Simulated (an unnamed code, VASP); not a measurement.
Bi: VASP beside the unnamed code

File INCAR:

```
SYSTEM = Bi
ALGO = Normal
EDIFF = 1E-7
ENCUT = 520
GGA = PS
ISIF = 2
ISMEAR = 0
IVDW = 12
LASPH = .True.
LCHARG = .False.
LREAL = .False.
LWAVE = .False.
NBANDS = 14
NELM = 100
PREC = Accurate
SIGMA = 0.15
```

KPOINTS

```
k-points
0
Gamma
  16 16 16
  0 0 0
```

Contents of POSCAR:

```
Bi
1.0
   -1.9462815288      1.9462815288      1.8790423261
    1.9462815288     -1.9462815288      1.8790423261
    1.9462815288      1.9462815288     -1.8790423261
Bi
1
Direct
    0.0000000000      0.0000000000      0.0000000000
```

Input for the unnamed code:

```yaml
crystal:
  lattice:
    - [-1.9462815288, 1.9462815288, 1.8790423261]
    - [1.9462815288, -1.9462815288, 1.8790423261]
    - [1.9462815288, 1.9462815288, -1.8790423261]
  atoms:
    - { symbol: Bi, position: [0.0, 0.0, 0.0] }
basis:
  ecutwfc: 420
kpoints:
  mp_grid: { grid: [16, 16, 16] }
hamiltonian:
  xc: pbesol
  pseudopotentials: { kind: paw }
  dispersion: d3bj
scf:
  occupations: { method: gaussian, width: 0.15 }
output:
  forces: true
  stress: true
  eigenvalues: true
```

Change from the starting cell: strain +e along x and -e along y +0.0000, strain +e along z and -e/2 along x and y -0.0233.

Alike in both runs: task single point; functional PBEsol; dispersion D3(BJ); k mesh 16 × 16 × 16; occupations gaussian, width 0.15 eV; no spin polarisation.

|  | VASP | unnamed code |
| --- | --- | --- |
| version | VASP 6.6.1 | unnamed code |
| potentials or method | VASP PAW PBE potentials, release 64 (Bi_d) | scalar-relativistic, plane waves, PAW |
| plane-wave cutoff (eV) | 520 | 420 |
| valence electrons in the cell | 15 | 15 |

```csv
,VASP,unnamed code,unnamed code less VASP
gap on the k mesh at the Fermi level (eV),none,none,-
pressure (GPa),0.0,0.1,+0.06
"traceless stress, the component that is largest in VASP (GPa)",0.59,0.59,+0.001
```

VASP's potentials were made for PBE, not for PBEsol. A gap of «none» marks a metal or a gap that the smearing closes.

Neither program's run includes spin-orbit coupling.

Cost of the runs:

- unnamed code: 10 s of wall time on 1 thread of an Arm Neoverse N1, started by `dft run input.yaml --threads 1 --pin off --max-ram 2048MiB --backend cpu --events-out ev --progress --plain --runs-dir out`.

Each run was timed once on a host shared with other jobs, which can slow it. A time includes anything else that the run computed. The unnamed code was a development build.
